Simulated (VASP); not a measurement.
Here is a VASP 6.6.1 calculation.

Contents of INCAR:

```
PREC = Accurate
ENCUT = 520
EDIFF = 1E-7
ISMEAR = 0
SIGMA = 0.1
LREAL = F
LASPH = T
NELM = 100
ALGO = Normal
ISIF = 2
LWAVE = F
LCHARG = F
GGA = PE
NBANDS = 33
```

The input KPOINTS:

```
regular mesh
0
Gamma
  4 4 4
```

The input POSCAR:

```
Si2Ge3
1.0
    3.4898853602      0.0000000000      0.0000000000
    0.0000000000      3.4898853602      0.0000000000
    0.0000000000      0.0000000000      7.8882439886
Si Ge
2 3
Direct
    0.0000000000      0.0000000000      0.6504181704
    0.0000000000      0.0000000000      0.3495818296
    0.5000000000      0.5000000000      0.2380657733
    0.5000000000      0.5000000000      0.7619342267
    0.0000000000      0.0000000000      0.0000000000
```

Potentials or basis: VASP PAW PBE potentials, release 64 (Si, Ge_d).

Command:

```console
$ cat potpaw_PBE.64/Si/POTCAR potpaw_PBE.64/Ge_d/POTCAR > POTCAR
$ mpirun -np 1 vasp_std > vasp.out
```

**Question.** What does it give for the largest force?

**Answer.** 0.021 eV/Å.

**Question.** Predict the band gap on the k mesh.

**Answer.** Zero (bands 25 and 26 overlap by 4.02 eV).

Stress tensor (GPa, compression positive):
```
 0.03  0.00  0.00
 0.00  0.03  0.00
 0.00  0.00 -0.15
```

Caveat: the k points lie up to 0.45 Å⁻¹ apart, too coarse for converged energies and pressures of a metal.

The PBE single point behind this (5 atoms in its input) took 2.8 min (wall time) on one MPI rank of AMD EPYC 7571. The host was shared with other jobs.
